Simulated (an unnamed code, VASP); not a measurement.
# One calculation of YF5, two programs

```
Y F
1.0
     4.28423    0.00000    0.00000
    -2.14211    3.71025    0.00000
     0.00000    0.00000    4.45035
Y F
1 5
Direct
  0.00000 0.00000 0.50000
  0.66667 0.33333 0.71213
  0.00000 0.00000 0.00000
  0.66667 0.33333 0.28787
  0.33333 0.66667 0.28787
  0.33333 0.66667 0.71213
```

Change from the starting cell: species swapped into the BaSn5 type (P6/mmm, No. 191).

Alike in both runs: functional PBE; k mesh 6 × 6 × 4; occupations gaussian, width 0.1 eV; collinear spin.

The unnamed code relaxed the structure, and its values are those at the end. VASP's run is a single point on that final structure, the one shown.

|  | VASP | unnamed code |
| --- | --- | --- |
| version | VASP 6.6.1 | unnamed code |
| potentials or method | VASP PAW PBE potentials, release 64 (Y_sv, F) | scalar-relativistic, plane waves, PAW |
| plane-wave cutoff (eV) | 520 | 420 |
| valence electrons in the cell | 46 | 46 |

The unnamed code gave:

| Item | Value |
| --- | --- |
| gap on the k mesh at the Fermi level (eV) | 0.12 |
| least direct gap on the mesh (eV) | 0.12 |
| pressure (GPa) | 0.1 |
| rms of the force components (eV/Å) | 0.013 |
| net moment per atom (μB) | 0.33 |
| size of the moment on the site where the two differ most (μB) | 0.01 |

Estimate VASP's values.

gap on the k mesh at the Fermi level (eV): 0.12; least direct gap on the mesh (eV): 0.12; pressure (GPa): -0.2; rms of the force components (eV/Å): 0.024; net moment per atom (μB): 0.33; size of the moment on the site where the two differ most (μB): 0.03.

Site moments also hang on the region over which each program counts them.

Time and hardware:

- unnamed code: 150 s of wall time on 1 thread of an Intel Xeon at 2.5 GHz (Skylake/Cascade Lake), started by `dft run input.yaml --threads 1 --pin off --max-ram 2560MiB --backend cpu --events-out ev --progress --plain --runs-dir out`.

Each time is that of a single run on a shared host, so it is rough. The unnamed code's time covers its whole relaxation, of 11 steps. The unnamed code was a development build.
